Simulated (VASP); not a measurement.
# ZnS3 (Pm) in VASP: further runs

Runs on ZnS3. Level: PBE. Tasks: single point, relaxation of cell and atoms.

Program: VASP 6.6.1. These are calculated values, not measurements. Logs are shortened: lines on timing, memory, paths and dates and some standing lists are left out, and cuts for length are marked.

### Step 1. The cell of the first run

Symmetry: Pm, No. 6, monoclinic system. The conventional cell has a = 5.731 Å, b = 6.978 Å, c = 6.140 Å, α = 90.00°, β = 114.92°, γ = 90.00°. Within 3.1 Å of Zn (site symmetry 1) lie 5 S at 2.35 to 2.83 Å. S (site symmetry m) has 1 S at 2.12 Å and 2 Zn at 2.42 Å within 2.8 Å. Within 2.7 Å of S (site symmetry m) lie 1 S at 2.05 Å and 2 Zn at 2.35 Å. Within 2.9 Å of S (site symmetry m) lie 2 S at 2.12 Å and 2 Zn at 2.83 Å. S (site symmetry m) has 2 S at 2.05 to 2.10 Å within 2.7 Å. S (site symmetry m) has 1 S at 2.12 Å and 2 Zn at 2.44 Å within 2.8 Å. S (site symmetry m) has 1 S at 2.10 Å and 2 Zn at 2.39 Å within 2.8 Å.

### Step 2. Single point, PBE

File INCAR:

```
SYSTEM = ZnS3
PREC = Accurate ; ENCUT = 520
EDIFF = 1E-7 ; ISMEAR = 0
SIGMA = 0.02 ; LREAL = .FALSE.
LASPH = .TRUE. ; NELM = 60
ALGO = Normal ; ISIF = 2
LWAVE = .FALSE. ; LCHARG = .FALSE.
GGA = PE ; NBANDS = 40
```

File KPOINTS:

```
regular mesh
0
G
  6 4 6
  0 0 0
```

File POSCAR:

```
ZnS3
1.0
    5.7303910544      0.0000000000      0.0449265101
    0.0000000000      6.9782879607      0.0000000000
   -2.6303667365      0.0000000000      5.5483017840
Zn S
2 6
Direct
    0.8856037039      0.7536491849      0.8868111661
    0.8856037039      0.2463508151      0.8868111661
    0.6292050563      0.0000000000      0.6139004633
    0.7823430306      0.5000000000      0.0833616642
    0.9743695629      0.0000000000      0.5644221354
    0.6517656457      0.5000000000      0.3477032776
    0.2069146706      0.0000000000      0.9397535141
    0.9814956534      0.5000000000      0.6763724969
```

Potentials or basis: VASP PAW PBE potentials, release 64 (Zn, S).

On the command line:

```console
> cat potpaw_PBE.64/Zn/POTCAR potpaw_PBE.64/S/POTCAR > POTCAR
> mpirun -np 1 vasp_std > vasp.out
```

OUTCAR:

```text
SYSTEM = ZnS3
   PREC = Accurate
   ENCUT = 520
   EDIFF = 1E-7
   ISMEAR = 0
   LREAL = .FALSE.
   LASPH = .TRUE.
   NELM = 60
   ISIF = 2
   GGA = PE

 ion  position               nearest neighbor table
   1  0.886  0.754  0.887-   4 2.35   8 2.39   3 2.42   7 2.44   5 2.83
   2  0.886  0.246  0.887-   4 2.35   8 2.39   3 2.42   7 2.44   5 2.83
   3  0.629  0.000  0.614-   5 2.12   2 2.42   1 2.42
   4  0.782  0.500  0.083-   6 2.05   2 2.35   1 2.35
   5  0.974  0.000  0.564-   7 2.12   3 2.12   1 2.83   2 2.83
   6  0.652  0.500  0.348-   4 2.05   8 2.10
   7  0.207  0.000  0.940-   5 2.12   2 2.44   1 2.44
   8  0.981  0.500  0.676-   6 2.10   2 2.39   1 2.39

  LATTYP: Found a simple monoclinic cell.
 ALAT       =     5.7305671646
 B/A-ratio  =     1.2177307691
 C/A-ratio  =     1.0714881264
 COS(beta)  =    -0.4212849268

  Lattice vectors:

 A1 = (   5.7303910544,   0.0000000000,   0.0449265101)
 A2 = (   0.0000000000,   6.9782879607,   0.0000000000)
 A3 = (  -2.6303667365,   0.0000000000,   5.5483017840)

Analysis of symmetry for initial positions (statically):
=====================================================================
 Subroutine PRICEL returns:
 Original cell was already a primitive cell.

 Routine SETGRP: Setting up the symmetry group for a
 simple monoclinic supercell.

 Subroutine GETGRP returns: Found  2 space group operations
 (whereof  2 operations were pure point group operations)
 out of a pool of  4 trial point group operations.

The static configuration has the point symmetry C_1h.

Analysis of symmetry for dynamics (positions and initial velocities):
=====================================================================
 Subroutine PRICEL returns:
 Original cell was already a primitive cell.

 Routine SETGRP: Setting up the symmetry group for a
 simple monoclinic supercell.

 Subroutine GETGRP returns: Found  2 space group operations
 (whereof  2 operations were pure point group operations)
 out of a pool of  4 trial point group operations.

The dynamic configuration has the point symmetry C_1h.

 Subroutine INISYM returns: Found  2 space group operations
 (whereof  2 operations are pure point group operations),
 and found     1 'primitive' translations

----------------------------------------------------------------------------------------

                                     Primitive cell

  volume of cell :     222.6919

  direct lattice vectors                    reciprocal lattice vectors
     5.730391054  0.000000000  0.044926510     0.173861942  0.000000000  0.082425341
     0.000000000  6.978287961  0.000000000     0.000000000  0.143301624  0.000000000
    -2.630366737  0.000000000  5.548301784    -0.001407820  0.000000000  0.179567903

  length of vectors
     5.730567165  6.978287961  6.140234674     0.192410789  0.143301624  0.179573422

  position of ions in fractional coordinates (direct lattice)
     0.885603704  0.753649185  0.886811166
     0.885603704  0.246350815  0.886811166
     0.629205056  0.000000000  0.613900463
     0.782343031  0.500000000  0.083361664
     0.974369563  0.000000000  0.564422135
     0.651765646  0.500000000  0.347703278
     0.206914671  0.000000000  0.939753514
     0.981495653  0.500000000  0.676372497

  ion indices of the primitive-cell ions
   primitive index   ion index
                 1           1
                 2           2
                 3           3
                 4           4
                 5           5
                 6           6
                 7           7
                 8           8

----------------------------------------------------------------------------------------

 KPOINTS: regular mesh

Automatic generation of k-mesh.
 Grid dimensions read from file:
 generate k-points for:    6    4    6

 Generating k-lattice:

  Cartesian coordinates                     Fractional coordinates (reciprocal lattice)
     0.028976990  0.000000000  0.013737557     0.166666667  0.000000000  0.000000000
     0.000000000  0.035825406  0.000000000     0.000000000  0.250000000  0.000000000
    -0.000234637  0.000000000  0.029927984     0.000000000  0.000000000  0.166666667

  Length of vectors
     0.032068465  0.035825406  0.029928904

  Shift w.r.t. Gamma in fractional coordinates (k-lattice)
     0.000000000  0.000000000  0.000000000

 Subroutine IBZKPT returns following result:
 ===========================================

 Found     60 irreducible k-points:

 Following reciprocal coordinates:
            Coordinates               Weight
  0.000000  0.000000  0.000000      1.000000
  0.166667  0.000000  0.000000      2.000000
  0.333333  0.000000  0.000000      2.000000
  0.500000  0.000000 -0.000000      1.000000
  0.000000  0.250000  0.000000      2.000000
  0.166667  0.250000  0.000000      4.000000
[... 16 lines left out ...]
 -0.333333  0.250000  0.166667      4.000000
 -0.166667  0.250000  0.166667      4.000000
 [... further k-points ...]
   k-points           NKPTS =     60   k-points in BZ     NKDIM =     60   number of bands    NBANDS=     40
   number of dos      NEDOS =    301   number of ions     NIONS =      8
   total plane-waves  NPLWV = 124416
   dimension x,y,z NGX =    48 NGY =   54 NGZ =   48
   dimension x,y,z NGXF=    96 NGYF=  108 NGZF=   96
   ions per type =               2   6
   NGX,Y,Z   is equivalent  to a cutoff of  13.92, 12.86, 13.00 a.u.
   NGXF,Y,Z  is equivalent  to a cutoff of  27.85, 25.73, 25.99 a.u.
 SYSTEM =  ZnS3
   PREC   = accura    normal or accurate (medium, high low for compatibility)
   ISTART =      0    job   : 0-new  1-cont  2-samecut
   ICHARG =      2    charge: 1-file 2-atom 10-const
   ISPIN  =      1    spin polarized calculation?
   LNONCOLLINEAR =      F non collinear calculations
   LSORBIT =      F    spin-orbit coupling
   LASPH  =      T    aspherical Exc in radial PAW
   ENCUT  =  520.0 eV  38.22 Ry    6.18 a.u.  10.66 12.97 11.42*2*pi/ulx,y,z
   NELM   =     60;   NELMIN=  2; NELMDL= -5     # of ELM steps
   EDIFF  = 0.1E-06   stopping-criterion for ELM
   LREAL  =      F    real-space projection
   EDIFFG = 0.1E-05   stopping-criterion for IOM
   NSW    =      0    number of steps for IOM
   IBRION =     -1    ionic relax: 0-MD 1-quasi-New 2-CG
   NFREE  =      0    steps in history (QN), initial steepest desc. (CG)
   ISIF   =      2    stress and relaxation
   ISYM   =      2    0-nonsym 1-usesym 2-fastsym
   POTIM  = 0.5000    time-step for ionic-motion
   TEBEG  =    0.0;   TEEND  =   0.0 temperature during run
   PSTRESS=    0.0 pullay stress
   NELECT =      60.0000    total number of electrons
   NUPDOWN=      -1.0000    fix difference up-down
   EMIN   =  10.00;   EMAX   =-10.00  energy-range for DOS
   EFERMI =   0.00;   METHOD = LEGACY
   ISMEAR =     0;   SIGMA  =   0.02  broadening in eV -4-tet -1-fermi 0-gaus
   EFERMI_NEDOS =   21; number of points for ismear=-14 and -15
   IALGO  =     38    algorithm
   IMIX   =      4    mixing-type and parameters
     AMIX     =   0.40;   BMIX     =  1.00
     AMIX_MAG =   1.60;   BMIX_MAG =  1.00
  volume/ion in A,a.u.               =      27.84       187.85
  Fermi-wavevector in a.u.,A,eV,Ry     =   1.057362  1.998125 15.211514  1.118015
  Thomas-Fermi vector in A             =   2.192632
   LORBIT       =      0    0 simple, 1 ext, 2 COOP (PROOUT), +10 PAW based schemes
   GGA     = PE    functional components
   LHFCALC =     F    Hartree Fock is set to
   AEXX    =    0.0000 exact exchange contribution
   IVDW    =     0    specifies the selected vdW correction
   LEPSILON=     F    determine dielectric tensor
   LRPA    =     F    only Hartree local field effects (RPA)
 non-spin polarized calculation
 Gauss-broadening in eV      SIGMA  =   0.02
  energy-cutoff  :      520.00
  volume of cell :      222.69
 maximum number of plane-waves:      6022
 NGX is ok and might be reduce to    48
   NGX = 21   NGY = 25   NGZ = 23

 number of electron      60.0000019 magnetization

 Free energy of the ion-electron system (eV)
  ---------------------------------------------------
  ext. energy  EPLUGINS =         0.00000000
  ---------------------------------------------------
  free energy    TOTEN  =       -27.89292824 eV

  energy without entropy =      -27.89292824  energy(sigma->0) =      -27.89292824

 E-fermi :   1.3617     XC(G=0):  -7.7779

 val. band max:        1.2161814513   @ k =   0.0000   0.0000   0.5000
 cond. band min:       2.4311547571   @ k =   0.5000   0.0000  -0.0000
 fundamental gap:      1.2149733059
 Fermi energy:         1.3616589038

 k-point     1 :       0.0000    0.0000    0.0000
  band No.  band energies     occupation
      1     -14.7525      2.00000
      2     -14.3504      2.00000
      3     -11.7051      2.00000
      4     -11.4898      2.00000
      5      -9.6963      2.00000
      6      -9.2560      2.00000
[... 32 lines left out ...]
     39       6.5234      0.00000
     40       6.9444      0.00000

 k-point     2 :       0.1667    0.0000    0.0000
  band No.  band energies     occupation
      1     -14.7357      2.00000
      2     -14.3446      2.00000
      3     -11.7139      2.00000
      4     -11.5419      2.00000
      5      -9.7095      2.00000
      6      -9.2638      2.00000
[... 32 lines left out ...]
     39       6.4977      0.00000
     40       7.2202      0.00000

 k-point     3 :       0.3333    0.0000    0.0000
  band No.  band energies     occupation
      1     -14.7010      2.00000
      2     -14.3329      2.00000
      3     -11.7320      2.00000
      4     -11.6443      2.00000
      5      -9.7361      2.00000
      6      -9.2788      2.00000
[... 32 lines left out ...]
     39       6.5339      0.00000
     40       7.7995      0.00000

 k-point     4 :       0.5000    0.0000   -0.0000
  band No.  band energies     occupation
      1     -14.6830      2.00000
      2     -14.3270      2.00000
      3     -11.7424      2.00000
      4     -11.6938      2.00000
      5      -9.7494      2.00000
      6      -9.2861      2.00000
[... 32 lines left out ...]
     39       6.5739      0.00000
     40       7.8440      0.00000
[... 772 lines left out ...]
     39       6.7759      0.00000
     40       7.4025      0.00000

 k-point    23 :      -0.3333    0.2500    0.1667
  band No.  band energies     occupation
      1     -14.6689      2.00000
      2     -14.3524      2.00000
      3     -11.8707      2.00000
      4     -11.6073      2.00000
      5      -9.5470      2.00000
      6      -9.3151      2.00000
[... 32 lines left out ...]
     39       6.6026      0.00000
     40       7.1598      0.00000

 k-point    24 :      -0.1667    0.2500    0.1667
  band No.  band energies     occupation
      1     -14.6988      2.00000
      2     -14.3616      2.00000
      3     -11.8633      2.00000
      4     -11.5216      2.00000
      5      -9.5185      2.00000
      6      -9.2917      2.00000
[... 32 lines left out ...]
     39       6.5528      0.00000
     40       6.8787      0.00000

 [... further k-points ...]
[... 5 lines left out ...]
  --------------------------------------------------------------------------------------
  -------------------------------------------------------------------------------------
  Total       -0.3157201      0.0526190     -0.4422428      0.0000000      0.0000000      0.0126072
  in kB       -2.2714771      0.3785719     -3.1817560      0.0000000      0.0000000      0.0907040
  external PRESSURE =      -1.6915538 kB  Pullay stress =       0.0000000 kB

 VOLUME and BASIS-vectors are now :
 -----------------------------------------------------------------------------
  energy-cutoff  :      520.00
  volume of cell :      222.69
      direct lattice vectors                 reciprocal lattice vectors
     5.730391054  0.000000000  0.044926510     0.173861942  0.000000000  0.082425341
     0.000000000  6.978287961  0.000000000     0.000000000  0.143301624  0.000000000
    -2.630366737  0.000000000  5.548301784    -0.001407820  0.000000000  0.179567903

 POSITION                                       TOTAL-FORCE (eV/Angst)
 -----------------------------------------------------------------------------------
      2.74222      5.25918      4.96008         0.001678      0.009495     -0.002160
      2.74222      1.71911      4.96008         0.001678     -0.009495     -0.002160
      1.99081      0.00000      3.43437         0.085127      0.000000     -0.025908
      4.26386      3.48914      0.49766        -0.091450      0.000000      0.100320
      4.09888      0.00000      3.17536        -0.079524      0.000000      0.104294
      2.82028      3.48914      1.95844         0.112598      0.000000      0.011939
     -1.28619      0.00000      5.22333        -0.004065      0.000000     -0.082265
      3.84525      3.48914      3.79681        -0.026042      0.000000     -0.104059
 -----------------------------------------------------------------------------------
    total drift:                                0.000557     -0.000000     -0.000736

  FREE ENERGIE OF THE ION-ELECTRON SYSTEM (eV)
  ---------------------------------------------------
  free  energy   TOTEN  =       -27.8929282449 eV

  energy  without entropy=      -27.8929282449  energy(sigma->0) =      -27.89292824
```

It took 10 min on 1 thread of Intel Xeon Platinum 8375C at 2.90GHz (Ice Lake), shared host; peak memory 0.59 GiB.

Results:

```
Free energy            : -27.8929 eV
Pressure               : -0.2 GPa
Largest force          : 0.136 eV/Å
Band gap on the k mesh : 1.22 eV (least direct gap 1.53 eV)
```

Forces on the atoms (eV/Å):
```
Zn   0.002  0.009 -0.002
Zn   0.002 -0.009 -0.002
S    0.085  0.000 -0.026
S   -0.091  0.000  0.100
S   -0.080  0.000  0.104
S    0.113  0.000  0.012
S   -0.004  0.000 -0.082
S   -0.026  0.000 -0.104
```

Stress tensor (GPa, compression positive):
```
-0.23  0.00  0.01
 0.00  0.04  0.00
 0.01  0.00 -0.32
```

(Continued in part 2 of 2.)
